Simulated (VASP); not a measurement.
## BN: single point with PBE

BN, a slab with vacuum:

```
B N
1.0
     2.50400    0.00000    0.00000
    -1.25200    2.16853    0.00000
     0.00000    0.00000   10.00000
B N
1 1
Direct
  0.33333 0.66667 0.50000
  0.66667 0.33333 0.50000
```

* Program: VASP 6.6.1
* Task: single point
* Functional: PBE
* Potentials or basis: VASP PAW PBE potentials, release 64 (B, N)
* Cutoff: 520 eV
* k mesh: 3 × 3 × 1
* Occupations: gaussian, width 0.01 eV
* Spin: no spin polarisation
* Dipole correction: no
* Further INCAR settings: ALGO = Normal; EDIFF = 1e-06; NBANDS = 11; NELMDL = -8

* Band gap on the k mesh: 4.51 eV, indirect (least direct gap 4.64 eV)

Levels at points of the mesh, in eV from the valence-band top:
```
           k point  band 1  band 2  band 3  band 4  band 5  band 6  band 7  band 8
(0.00, 0.00, 0.00)  -17.68   -5.28   -1.34   -1.34    4.51    6.16    7.21   11.25
```

It took 5.5 s on 1 thread of Intel Xeon 6975P-C (shared host), peak memory 0.16 GiB.

Caveat: the k points lie up to 0.97 Å⁻¹ apart.
